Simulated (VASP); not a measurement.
InSb (zinc blende type):

```xyz
2
Lattice="0.0000 3.3200 3.3200 3.3200 0.0000 3.3200 3.3200 3.3200 0.0000" Properties=species:S:1:pos:R:3 pbc="T T T"
In    0.0346    0.0346    0.0346
Sb    1.6600    1.6600    1.6600
```

Base run:

| Property | Result |
| --- | --- |
| Program | VASP 6.6.1 |
| Functional | PBE0 |
| Potentials or basis | VASP PAW PBE potentials, release 64 (In_d, Sb) |
| Cutoff | 520 eV |
| k mesh | 4 × 4 × 4 |
| Occupations | fermi-dirac, width 0.05 eV |
| Spin | no spin polarisation |

Its results: band gap on the k mesh 0.56 eV; pressure -1.8 GPa; largest force 0.365 eV/Å.

**Question.** The run is repeated on the same cell with these changes: functional from PBE0 to PBE. What comes out?

**Answer.** Band gap on the k mesh zero (filled and empty bands touch); pressure 0.4 GPa; largest force 0.363 eV/Å.

Caveats: some runs use coarse meshes; spin-orbit coupling is left out, which moves the levels of the heavy elements; the PAW data sets were made with another functional, which shifts forces and pressure a little (at least some runs); semilocal functionals underestimate gaps, so a narrow gap can read as zero (at least some runs).

Wall time of the runs with 2 atoms in the input: PBE single point, 8 s on one MPI rank of Intel Xeon 6975P-C (Granite Rapids); PBE0 single point, 37 min on one MPI rank of Intel Xeon Platinum 8375C (Ice Lake). Launch command: `mpirun -np 1 vasp_std > vasp.out`. Each time covers all that its run computed. The hosts were shared with other jobs.
